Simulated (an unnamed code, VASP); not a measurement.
**Two plane-wave programs on TiBeH2**

Contents of INCAR:

```
ALGO = Normal
EDIFF = 1E-6
EDIFFG = -0.01
ENCUT = 600
GGA = PE
IBRION = 2
ISIF = 3
ISMEAR = 0
LASPH = True
LCHARG = False
LREAL = False
LWAVE = False
NELM = 100
NSW = 100
PREC = Accurate
SIGMA = 0.1
```

KPOINTS

```
k-points
0
Gamma
  14 10 8
```

File POSCAR:

```
TiBeH2
1.0
    2.7902505363      0.0000000000      0.0000000000
    0.0000000000      3.8471506395      0.0000000000
    0.0000000000      0.0000000000      5.5140606426
Ti Be H
2 2 4
Direct
    0.0610203993      0.5000000000      0.0000000000
    0.9389796007      0.5000000000      0.5000000000
    0.5000000000      0.0176197220      0.7500000000
    0.5000000000      0.9823802780      0.2500000000
    0.5000000000      0.3787631108      0.2500000000
    0.5000000000      0.6212368892      0.7500000000
    0.1502828005      0.0000000000      0.0000000000
    0.8497171995      0.0000000000      0.5000000000
```

Input for the unnamed code:

```yaml
crystal:
  lattice:
    - [2.7902505363, 0.0, 0.0]
    - [0.0, 3.8471506395, 0.0]
    - [0.0, 0.0, 5.5140606426]
  atoms:
    - { symbol: Ti, position: [0.0610203993, 0.5, 0.0] }
    - { symbol: Ti, position: [0.9389796007, 0.5, 0.5] }
    - { symbol: Be, position: [0.5, 0.017619722, 0.75] }
    - { symbol: Be, position: [0.5, 0.982380278, 0.25] }
    - { symbol: H, position: [0.5, 0.3787631108, 0.25] }
    - { symbol: H, position: [0.5, 0.6212368892, 0.75] }
    - { symbol: H, position: [0.1502828005, 0.0, 0.0] }
    - { symbol: H, position: [0.8497171995, 0.0, 0.5] }
basis:
  ecutwfc: 420
kpoints:
  mp_grid: { grid: [14, 10, 8] }
hamiltonian:
  xc: pbe
scf:
  occupations: { method: gaussian, width: 0.1 }
output:
  forces: true
  stress: true
  eigenvalues: true
relax:
  adjacent_minimum: "off"
  f_tol: 0.01
  max_steps: 80
  cell: { stress_tol: 0.05 }
```

Change from the starting cell: the structure that the rattled cell fell into.

Alike in both runs: task relaxation of cell and atoms; functional PBE; k mesh 14 × 10 × 8; occupations gaussian, width 0.1 eV; no spin polarisation.

```csv
,VASP,unnamed code
version,VASP 6.6.1,unnamed code
potentials or method,"VASP PAW PBE potentials, release 64 (Ti_sv, Be, H)","scalar-relativistic, plane waves, PAW"
plane-wave cutoff (eV),600,420
valence electrons in the cell,32,32
```

|  | VASP | unnamed code | unnamed code less VASP |
| --- | --- | --- | --- |
| gap on the k mesh at the Fermi level, each at its own relaxed structure (eV) | none | none | - |
| relaxed volume (Å³/atom) | 7.40 | 7.41 | +0.001 |
| relaxed length of the cell vector where the two differ most in proportion (Å) | 3.848 | 3.845 | -0.0027 |

A gap of «none» marks a metal or a gap that the smearing closes.

How long it took:

- unnamed code: 84 s of wall time on 1 thread of an Intel Xeon Platinum 8488C (Sapphire Rapids), started by `dft run input.yaml --threads 1 --pin off --max-ram 2048MiB --backend cpu --events-out ev --progress --plain --runs-dir out`.

Each time is that of a single run on a shared host, so it is rough. The unnamed code's time covers its whole relaxation, of 4 steps. The unnamed code was a development build. These times show the scale of the cost.
